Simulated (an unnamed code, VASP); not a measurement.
# One calculation of KZn2, two programs

```
CELL_PARAMETERS angstrom
1.85725 1.07228 5.60937
-1.85725 1.07228 5.60937
0.00000 -2.14457 5.60937
ATOMIC_POSITIONS crystal
K 0.00000 0.00000 0.00000
Zn 0.75000 0.75000 0.75000
Zn 0.25000 0.25000 0.25000
```

Alike in both runs: task relaxation of cell and atoms; functional PBE; k mesh 6 × 6 × 6; occupations gaussian, width 0.1 eV; no spin polarisation.

```csv
,VASP,unnamed code
version,VASP 6.6.1,unnamed code
potentials or method,"VASP PAW PBE potentials, release 64 (K_sv, Zn), cutoff 600 eV","scalar-relativistic, plane waves, PAW"
valence electrons in the cell,33,33
```

|  | VASP | unnamed code | unnamed code less VASP |
| --- | --- | --- | --- |
| gap on the k mesh at the Fermi level, each at its own relaxed structure (eV) | none | none | - |
| relaxed volume (Å³/atom) | 32.78 | 32.81 | +0.028 |
| relaxed length of the cell vector where the two differ most in proportion (Å) | 6.638 | 6.620 | -0.0176 |

A gap of «none» marks a metal or a gap that the smearing closes.

Noted on VASP's run: the volume moved by over 15 %.

How long it took:

- unnamed code: 24 s of wall time on 1 thread of an Intel Xeon 6975P-C (Granite Rapids), started by `dft run input.yaml --threads 1 --pin off --max-ram 2560MiB --backend cpu --events-out ev --progress --plain --runs-dir out`.

Each run was timed once on a host shared with other jobs, which can slow it. The unnamed code's time covers its whole relaxation, of 14 steps. The unnamed code was a development build.
